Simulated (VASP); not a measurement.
Crystal: Ag2IBr.

```xyz
4
Lattice="4.2408 0.0000 0.0000 0.0000 4.2408 0.0000 0.0000 0.0000 5.9056" Properties=species:S:1:pos:R:3 pbc="T T T"
Br    0.0000    0.0000    0.0000
Ag    0.0000    0.0000    2.9528
Ag    2.1204    2.1204    0.0000
I     2.1204    2.1204    2.9528
```

Base run:

| Quantity | Value |
| --- | --- |
| Program | VASP 6.6.1 |
| Functional | PBE |
| Potentials or basis | VASP PAW PBE potentials, release 64 (Br, Ag, I) |
| Cutoff | 500 eV |
| k mesh | 4 × 4 × 4 |
| Occupations | gaussian, width 0.01 eV |
| Spin | no spin polarisation |

Its results: band gap on the k mesh 0.53 eV (least direct gap 2.32 eV); pressure 0.9 GPa.

Question: The run is repeated on the same cell with these changes: k mesh from 4 × 4 × 4 to 8 × 8 × 1. What comes out?

Answer: Band gap on the k mesh 0.64 eV (least direct gap 2.27 eV); pressure -2.4 GPa.

Caveats: some runs use coarse meshes; semilocal functionals underestimate gaps, and a narrow one can read as zero; spin-orbit coupling is left out, which moves the levels of the heavy elements.

A k mesh can miss the band edges.

Time and hardware: of two timed runs behind this (PBE single point; inputs of 4 atoms), the shorter took 27 s of wall time and the longer 60 s, on one MPI rank of Intel Xeon (Emerald Rapids) or Intel Xeon 8481C. Launch command: `mpirun -np 1 vasp_std > vasp.out`. The hosts were shared, so the times are rough.
